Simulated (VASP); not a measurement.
# ZrBS (P1) in VASP: further runs

Runs on ZrBS. Level: PBE. Tasks: single point.

Everything below comes from runs of VASP 6.6.1. Logs are shortened: lines on timing, memory, paths and dates and some standing lists are left out, and cuts for length are marked.

## 1. The cell of the first run

The typed cell holds 12 atoms: a = 5.645 Å, b = 5.683 Å, c = 5.699 Å, α = 91.91°, β = 91.25°, γ = 91.14°.

## 2. Single point, PBE

Input file INCAR:

```
SYSTEM = ZrBS
ALGO = Normal
EDIFF = 1E-6
ENCUT = 420
GGA = PE
GGA_COMPAT = .FALSE.
ISIF = 2
ISMEAR = -1
LASPH = .TRUE.
LCHARG = .TRUE.
LELF = .TRUE.
LREAL = .FALSE.
LVHAR = .TRUE.
LWAVE = .FALSE.
NBANDS = 54
NELM = 120
PREC = Accurate
SIGMA = 0.05
```

Input file KPOINTS:

```
k-points
0
G
  3 3 3
  0 0 0
```

Input file POSCAR:

```
ZrBS
1.0
    5.6443940000     -0.0568960000     -0.0621700000
   -0.0568960000      5.6816060000     -0.0950150000
   -0.0621700000     -0.0950150000      5.6976690000
Zr B S
4 4 4
Direct
    0.2947756619      0.3118373452      0.3135544427
    0.2156572222      0.6611253133      0.8256224135
    0.8024670634      0.2093979890      0.6966763649
    0.6902069882      0.8471661955      0.1865339430
    1.0381555405      1.0181013767      0.9599325676
    0.3991156539     -0.0411507818      0.5525063107
    0.5818079902      0.4416870551      0.0035918019
   -0.0821388260      0.5914627088      0.4452186076
    0.5919226513      0.6026555031      0.5568919753
    0.9033681334      0.4587726506      0.0789181822
    0.0863008041      0.9069413640      0.4163166296
    0.4163210869      0.0751184099      0.9146261493
```

Potentials or basis: VASP PAW PBE potentials, release 64 (Zr_sv, B, S).

Launch:

```console
$ cat potpaw_PBE.64/Zr_sv/POTCAR potpaw_PBE.64/B/POTCAR potpaw_PBE.64/S/POTCAR > POTCAR
$ mpirun -np 1 vasp_std > vasp.out
```

OUTCAR:

```text
SYSTEM = ZrBS
   EDIFF = 1E-6
   ENCUT = 420
   GGA = PE
   ISIF = 2
   ISMEAR = -1
   LASPH = .TRUE.
   LREAL = .FALSE.
   NELM = 120
   PREC = Accurate

 ion  position               nearest neighbor table
   1  0.295  0.312  0.314-   6 2.53   7 2.54  11 2.65   9 2.67  12 2.71  10 2.72   8 2.78   5 2.92
                             2 3.50   2 3.52   4 3.56   3 3.62   3 3.63   4 3.84
   2  0.216  0.661  0.826-   5 2.39   6 2.56  10 2.58  12 2.62   7 2.64   9 2.67   8 2.73  11 2.85
                             4 3.47   3 3.48   1 3.50   1 3.52   4 3.79
   3  0.802  0.209  0.697-   5 2.30   7 2.52  10 2.61  12 2.64   9 2.69   8 2.72   6 2.76  11 2.85
                             2 3.48   4 3.54   4 3.58   1 3.62   1 3.63
   4  0.690  0.847  0.187-   8 2.46   7 2.55  12 2.56   5 2.57  11 2.58  10 2.60   9 2.63   6 2.75
                             2 3.47   3 3.54   1 3.56   3 3.58   2 3.79   1 3.84
   5  0.038  0.018  0.960-  12 2.18   3 2.30   2 2.39   4 2.57   1 2.92
   6  0.399  0.959  0.553-  11 1.93  12 2.15   9 2.32   1 2.53   2 2.56   4 2.75   3 2.76
   7  0.582  0.442  0.004-  10 1.86  12 2.30   3 2.52   1 2.54   4 2.55   2 2.64
   8  0.918  0.591  0.445-   9 1.96  11 2.03  10 2.20   4 2.46   3 2.72   2 2.73   1 2.78
   9  0.592  0.603  0.557-   8 1.96   6 2.32   4 2.63   2 2.67   1 2.67   3 2.69
  10  0.903  0.459  0.079-   7 1.86   8 2.20   2 2.58   4 2.60   3 2.61   1 2.72
  11  0.086  0.907  0.416-   6 1.93   8 2.03   4 2.58   1 2.65   2 2.85   3 2.85
  12  0.416  0.075  0.915-   6 2.15   5 2.18   7 2.30   4 2.56   2 2.62   3 2.64   1 2.71

  LATTYP: Found a triclinic cell.
 ALAT       =     7.9298299861
 B/A-ratio  =     0.7118718961
 C/A-ratio  =     1.0316417399
 COS(alpha) =     0.0013259512
 COS(beta)  =     0.5153511203
 COS(gamma) =     0.6976082922

  Lattice vectors:

 A1 = (   5.5874980000,   5.6247100000,  -0.1571850000)
 A2 = (   5.6443940000,  -0.0568960000,  -0.0621700000)
 A3 = (   0.0052740000,   5.7766210000,  -5.7926840000)

Analysis of symmetry for initial positions (statically):
=====================================================================
 Subroutine PRICEL returns:
 Original cell was already a primitive cell.

 Routine SETGRP: Setting up the symmetry group for a
 triclinic supercell.

 Subroutine GETGRP returns: Found  1 space group operations
 (whereof  1 operations were pure point group operations)
 out of a pool of  2 trial point group operations.

The static configuration has the point symmetry C_1 .

Analysis of symmetry for dynamics (positions and initial velocities):
=====================================================================
[... 133 lines left out ...]
   EFERMI =   0.00;   METHOD = LEGACY
   ISMEAR =    -1;   SIGMA  =   0.05  broadening in eV -4-tet -1-fermi 0-gaus
   EFERMI_NEDOS =   21; number of points for ismear=-14 and -15
   IALGO  =     38    algorithm
   IMIX   =      4    mixing-type and parameters
     AMIX     =   0.40;   BMIX     =  1.00
     AMIX_MAG =   1.60;   BMIX_MAG =  1.00
  volume/ion in A,a.u.               =      15.22       102.70
  Fermi-wavevector in a.u.,A,eV,Ry     =   1.263705  2.388056 21.727822  1.596950
  Thomas-Fermi vector in A             =   2.397048
   LORBIT       =      0    0 simple, 1 ext, 2 COOP (PROOUT), +10 PAW based schemes
   GGA     = PE    functional components
   LHFCALC =     F    Hartree Fock is set to
   AEXX    =    0.0000 exact exchange contribution
   IVDW    =     0    specifies the selected vdW correction
   LEPSILON=     F    determine dielectric tensor
   LRPA    =     F    only Hartree local field effects (RPA)
 non-spin polarized calculation
  energy-cutoff  :      420.00
  volume of cell :      182.63
 maximum number of plane-waves:      3603
 NGX is ok and might be reduce to    40
   NGX = 19   NGY = 19   NGZ = 19

 number of electron      83.9999998 magnetization

 Free energy of the ion-electron system (eV)
  ---------------------------------------------------
  ext. energy  EPLUGINS =         0.00000000
  ---------------------------------------------------
  free energy    TOTEN  =       -77.33503336 eV

  energy without entropy =      -77.27879265  energy(sigma->0) =      -77.30691300

 E-fermi :   8.9771     XC(G=0): -11.1734

 val. band max:        8.9504612092   @ k =   0.3333  -0.3333   0.3333
 cond. band min:       8.9899155497   @ k =   0.3333   0.3333   0.3333
 fundamental gap:      0.0394543406
 Fermi energy:         8.9770572757

 k-point     1 :       0.0000    0.0000    0.0000
  band No.  band energies     occupation
      1     -40.2780      2.00000
      2     -40.1658      2.00000
      3     -40.1148      2.00000
      4     -40.0458      2.00000
      5     -18.5009      2.00000
      6     -18.4467      2.00000
[... 787 lines left out ...]
     53      11.6904      0.00000
     54      11.9240      0.00000

------------------------ aborting loop because EDIFF is reached ----------------------------------------

  FORCE on cell =-STRESS in cart. coord.  units (eV):
  Direction    XX          YY          ZZ          XY          YZ          ZX
  --------------------------------------------------------------------------------------
  -------------------------------------------------------------------------------------
  Total      -10.4676030      1.4379746      1.4605348     -0.6877402      1.1257128      3.2197636
  in kB      -91.8313518     12.6152231     12.8131422     -6.0334838      9.8757781     28.2466999
  external PRESSURE =     -22.1343288 kB  Pullay stress =       0.0000000 kB

 VOLUME and BASIS-vectors are now :
 -----------------------------------------------------------------------------
  energy-cutoff  :      420.00
  volume of cell :      182.63
      direct lattice vectors                 reciprocal lattice vectors
     5.644394000 -0.056896000 -0.062170000     0.177206786  0.001807401  0.001963729
    -0.056896000  5.681606000 -0.095015000     0.001807401  0.176074105  0.002955954
    -0.062170000 -0.095015000  5.697669000     0.001963729  0.002955954  0.175581092

 POSITION                                       TOTAL-FORCE (eV/Angst)
 -----------------------------------------------------------------------------------
      1.62659      1.72517      1.73857        -0.276501      0.334964     -0.398463
      1.12831      3.66554      4.62790         0.106261     -0.430597     -0.432895
      4.47421      1.07786      3.89965        -0.609816     -0.406598     -0.955419
      3.83600      4.75627      0.93940         0.052092      0.585889     -0.941975
      0.15466      0.00947      5.46529         0.697531     -0.240110     -0.053503
      2.16386      5.37260      3.03208         0.538734      0.821031     -0.523237
      3.25860      2.47605     -0.05767        -0.752947      0.197786      1.038177
      5.11944      3.26593      2.42345         0.913672     -0.694765      1.125705
      3.27213      3.33746      3.07893        -0.364586     -0.388731     -0.861856
      5.06796      2.54767      0.34990         0.452573      0.778773      0.061788
      0.40963      5.10842      2.28050        -0.244950      0.156217      1.445833
      2.28874      0.31620      5.17822        -0.512062     -0.713860      0.495846
 -----------------------------------------------------------------------------------
    total drift:                               -0.000374     -0.000130     -0.000126

  FREE ENERGIE OF THE ION-ELECTRON SYSTEM (eV)
  ---------------------------------------------------
  free  energy   TOTEN  =       -77.3350333584 eV

  energy  without entropy=      -77.2787926468  energy(sigma->0) =      -77.30691300
```

Wall time 2.2 min (1 thread of Intel Xeon 8481C, shared host); peak memory 0.28 GiB.

What came out:

```
Free energy            : -77.3350 eV
Pressure               : -2.2 GPa
Largest force          : 1.608 eV/Å
Band gap on the k mesh : zero (bands 42 and 43 overlap by 0.32 eV)
```

Forces on the atoms (eV/Å):
```
Zr  -0.277  0.335 -0.398
Zr   0.106 -0.431 -0.433
Zr  -0.610 -0.407 -0.955
Zr   0.052  0.586 -0.942
B    0.698 -0.240 -0.054
B    0.539  0.821 -0.523
B   -0.753  0.198  1.038
B    0.914 -0.695  1.126
S   -0.365 -0.389 -0.862
S    0.453  0.779  0.062
S   -0.245  0.156  1.446
S   -0.512 -0.714  0.496
```

Caveat: the k points lie up to 0.37 Å⁻¹ apart; forces of over 1 eV/Å act on the atoms, so gaps and moduli don't describe the material at rest.

## 3. Single point, PBE

Input file INCAR:

```
PREC = Accurate
ENCUT = 420
EDIFF = 1E-6
ISMEAR = -1
SIGMA = 0.05
LREAL = F
LASPH = T
NELM = 120
ALGO = Normal
ISIF = 2
LWAVE = F
LCHARG = T
GGA = PE
LELF = T
LVHAR = T
NBANDS = 54
GGA_COMPAT = F
```

Input file KPOINTS:

```
regular mesh
0
Gamma
  3 3 3
```

Input file POSCAR:

```
ZrBS
1.0
    5.6443940000     -0.0568960000     -0.0621700000
   -0.0568960000      5.6816060000     -0.0950150000
   -0.0621700000     -0.0950150000      5.6976690000
Zr B S
4 4 4
Direct
    0.2881198108      0.3126900408      0.3271983074
    0.2381524579      0.6089353382      0.8322554240
    0.7964008541      0.1894430102      0.6679210689
    0.6892095738      0.9070646832      0.1621204935
    1.0354807760      1.1602877355      0.9920017430
    0.4656858583      0.0079456074      0.5670804397
    0.5418969728      0.3255742373      0.0659345376
   -0.0299770364      0.5307070700      0.4764305297
    0.5652893747      0.6028195083      0.4973449556
    0.9214426662      0.5355177009      0.1035329193
    0.0587091728      0.9007756993      0.4920728376
    0.4018262508      0.0319329515      0.9201193764
```

Potentials or basis: VASP PAW PBE potentials, release 64 (Zr_sv, B, S).

Launch:

```console
$ cat potpaw_PBE.64/Zr_sv/POTCAR potpaw_PBE.64/B/POTCAR potpaw_PBE.64/S/POTCAR > POTCAR
$ mpirun -np 1 vasp_std > vasp.out
```

OUTCAR:

```text
PREC = Accurate
   ENCUT = 420
   EDIFF = 1E-6
   ISMEAR = -1
   LREAL = F
   LASPH = T
   NELM = 120
   ISIF = 2
   GGA = PE

 ion  position               nearest neighbor table
   1  0.288  0.313  0.327-   7 2.09   8 2.36   9 2.41   6 2.46   5 2.48  10 2.76  11 2.85  12 2.86
                             2 3.31   2 3.34   4 3.39   3 3.49   3 3.52
   2  0.238  0.609  0.832-  10 2.43   8 2.53  12 2.59   9 2.68   7 2.73  11 2.78   5 2.95   1 3.31
                             1 3.34   3 3.51   4 3.51
   3  0.796  0.189  0.668-   6 2.17   5 2.28  11 2.44   8 2.45   7 2.81  12 2.82   9 2.90  10 3.17
                             4 3.29   4 3.35   1 3.49   2 3.51   1 3.52
   4  0.689  0.907  0.162-  12 2.25  10 2.52   7 2.61   5 2.63   6 2.70   9 2.71  11 2.78   3 3.29
                             3 3.35   1 3.39   2 3.51
   5  0.035  0.160  0.992-  12 2.25   3 2.28  10 2.31   1 2.48   4 2.63   2 2.95
   6  0.466  0.008  0.567-  12 2.05   3 2.17  11 2.39   9 2.40   1 2.46   4 2.70
   7  0.542  0.326  0.066-  12 1.98   1 2.09  10 2.43   4 2.61   2 2.73   3 2.81
   8  0.970  0.531  0.476-  10 2.14  11 2.15   9 2.33   1 2.36   3 2.45   2 2.53
[... 1008 lines left out ...]

  FORCE on cell =-STRESS in cart. coord.  units (eV):
  Direction    XX          YY          ZZ          XY          YZ          ZX
  --------------------------------------------------------------------------------------
  -------------------------------------------------------------------------------------
  Total        6.5686567      2.1035346     12.4857000     -0.2519586      5.2406560      1.8021729
  in kB       57.6262417     18.4541226    109.5359377     -2.2104103     45.9758094     15.8103026
  external PRESSURE =      61.8721007 kB  Pullay stress =       0.0000000 kB

 VOLUME and BASIS-vectors are now :
 -----------------------------------------------------------------------------
  energy-cutoff  :      420.00
  volume of cell :      182.63
      direct lattice vectors                 reciprocal lattice vectors
     5.644394000 -0.056896000 -0.062170000     0.177206786  0.001807401  0.001963729
    -0.056896000  5.681606000 -0.095015000     0.001807401  0.176074105  0.002955954
    -0.062170000 -0.095015000  5.697669000     0.001963729  0.002955954  0.175581092

 POSITION                                       TOTAL-FORCE (eV/Angst)
 -----------------------------------------------------------------------------------
      1.58813      1.72910      1.81665        -2.808557     -2.283939      1.588248
      1.25784      3.36710      4.66925         0.542506     -0.571242     -0.977213
      4.44290      0.96757      3.73808        -0.377098      3.250185      0.679544
      3.82848      5.09897      0.79468         2.743258     -0.160775      3.132342
      0.12947      0.81442      5.63466         0.258557      0.046420      0.156748
      2.59281     -0.03523      3.20133        -1.791287     -1.725407     -0.879480
      3.03606      1.81269      0.31105         2.425788      0.561747     -2.734410
      5.41538      2.91481      2.60381        -0.566538      1.336468     -0.036399
      3.12550      3.34557      2.74129         0.807687      0.314411      0.670323
      5.16408      2.98034      0.48173         0.258899     -0.998961      0.493909
      0.24954      5.06776      2.71443         0.608325     -0.398177      0.430462
      2.20905      0.07114      5.21452        -2.101540      0.629270     -2.524072
 -----------------------------------------------------------------------------------
    total drift:                               -0.000145      0.000207      0.000362

  FREE ENERGIE OF THE ION-ELECTRON SYSTEM (eV)
  ---------------------------------------------------
  free  energy   TOTEN  =       -76.3703294161 eV

  energy  without entropy=      -76.3289401633  energy(sigma->0) =      -76.34963479
```

stdout:

```text
POSCAR found type information on POSCAR ZrB S
 POSCAR found :  3 types and      12 ions
 scaLAPACK will be used
 LDA part: xc-table for (Slater+PW92), standard interpolation
 POSCAR, INCAR and KPOINTS ok, starting setup
 FFT: planning ... GRIDC
 FFT: planning ... GRID_SOFT
 FFT: planning ... GRID
 WAVECAR not read
 entering main loop
```

Wall time 1.9 min (1 thread of Intel Xeon 8481C, shared host); peak memory 0.28 GiB.

What came out:

```yaml
Free_energy: -76.3703 eV
Pressure: 6.2 GPa
Largest_force: 4.167 eV/Å
Band_gap_on_the_k_mesh: zero (bands 42 and 43 overlap by 0.75 eV)
```

Forces in eV/Å, atoms in the order of the input:
```
Zr  -2.809 -2.284  1.588
Zr   0.543 -0.571 -0.977
Zr  -0.377  3.250  0.680
Zr   2.743 -0.161  3.132
B    0.259  0.046  0.157
B   -1.791 -1.725 -0.879
B    2.426  0.562 -2.734
B   -0.567  1.336 -0.036
S    0.808  0.314  0.670
S    0.259 -0.999  0.494
S    0.608 -0.398  0.430
S   -2.102  0.629 -2.524
```

Stress tensor (GPa, compression positive):
```
 5.76 -0.22  1.58
-0.22  1.85  4.60
 1.58  4.60 10.95
```

Levels at points of the mesh, in eV from the Fermi level:
| k point | band 39 | band 40 | band 41 | band 42 | band 43 | band 44 | band 45 | band 46 |
| --- | --- | --- | --- | --- | --- | --- | --- | --- |
| (0.00, 0.00, 0.00) | -1.28 | -0.31 | 0.27 | 0.41 | 0.61 | 0.80 | 0.98 | 1.28 |

Caveat: the k points lie up to 0.37 Å⁻¹ apart, too coarse for converged energies and pressures of a metal; forces of over 1 eV/Å act on the atoms, so gaps and moduli don't describe the material at rest.

(Part 1 of 2 ends here.)

The gap in the log of VASP goes by the Fermi energy; the results here count the filled bands.